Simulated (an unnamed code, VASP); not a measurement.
## In2As3: VASP beside the unnamed code

INCAR

```
ALGO = Normal
EDIFF = 1E-6
EDIFFG = -0.04
ENCUT = 600
GGA = PE
IBRION = 2
ISIF = 3
ISMEAR = 0
LASPH = True
LCHARG = False
LREAL = False
LWAVE = False
NELM = 80
NSW = 90
PREC = Accurate
SIGMA = 0.1
```

KPOINTS

```
k-points
0
Gamma
  4 4 4
```

The input POSCAR:

```
In2As3
1.0
    4.2194768400      0.0000000000      0.0000000000
    0.0000000000      4.2194768400      0.0000000000
    0.0000000000      0.0000000000      4.2194768400
In As
2 3
Direct
    0.5000000000      0.5000000000      0.5000000000
    0.0000000000      0.0000000000      0.0000000000
    0.0000000000      0.5000000000      0.5000000000
    0.5000000000      0.0000000000      0.5000000000
    0.5000000000      0.5000000000      0.0000000000
```

Input for the unnamed code:

```yaml
crystal:
  lattice:
    - [4.21947684, 0.0, 0.0]
    - [0.0, 4.21947684, 0.0]
    - [0.0, 0.0, 4.21947684]
  atoms:
    - { symbol: In, position: [0.5, 0.5, 0.5] }
    - { symbol: In, position: [0.0, 0.0, 0.0] }
    - { symbol: As, position: [0.0, 0.5, 0.5] }
    - { symbol: As, position: [0.5, 0.0, 0.5] }
    - { symbol: As, position: [0.5, 0.5, 0.0] }
basis:
  ecutwfc: 420
kpoints:
  mp_grid: { grid: [4, 4, 4] }
hamiltonian:
  xc: pbe
scf:
  occupations: { method: gaussian, width: 0.1 }
  lower_state_search: "off"
output:
  forces: true
  stress: true
  eigenvalues: true
relax:
  adjacent_minimum: "off"
  f_tol: 0.04
  max_steps: 70
  cell: { stress_tol: 0.4 }
```

Alike in both runs: task relaxation of cell and atoms; functional PBE; k mesh 4 × 4 × 4; occupations gaussian, width 0.1 eV; no spin polarisation.

```csv
,VASP,unnamed code
version,VASP 6.6.1,unnamed code
potentials or method,"VASP PAW PBE potentials, release 64 (In_d, As), cutoff 600 eV","scalar-relativistic, plane waves, PAW"
valence electrons in the cell,41,71
```

|  | VASP | unnamed code | unnamed code less VASP |
| --- | --- | --- | --- |
| gap on the k mesh at the Fermi level, each at its own relaxed structure (eV) | none | none | - |
| relaxed volume (Å³/atom) | 29.87 | 29.70 | -0.171 |
| relaxed length of the cell vector where the two differ most in proportion (Å) | 5.306 | 5.295 | -0.0102 |

A gap of «none» marks a metal or a gap that the smearing closes. VASP's potentials hold 41 valence electrons a cell and the unnamed code's 71, so a difference there can come from the potentials and not from the codes.

The k mesh is coarse, so the values compare programs but aren't converged. Noted on VASP's run: the volume moved by over 15 %.

Cost of the runs:

|  | VASP | unnamed code |
| --- | --- | --- |
| wall time | not given | 27 s |
| run on | 1 core | 1 thread |
| processor | Intel Xeon 8259CL | Intel Xeon 6975P-C (Granite Rapids) |
| launch command | `mpirun -np 1 vasp_std > vasp.out` | `dft run input.yaml --threads 1 --pin off --max-ram 2560MiB --backend cpu --events-out ev --progress --plain --runs-dir out` |

Each time is that of a single run on a host shared with other jobs, which can slow it. The unnamed code's time covers its whole relaxation, of 11 steps. The unnamed code was a development build.
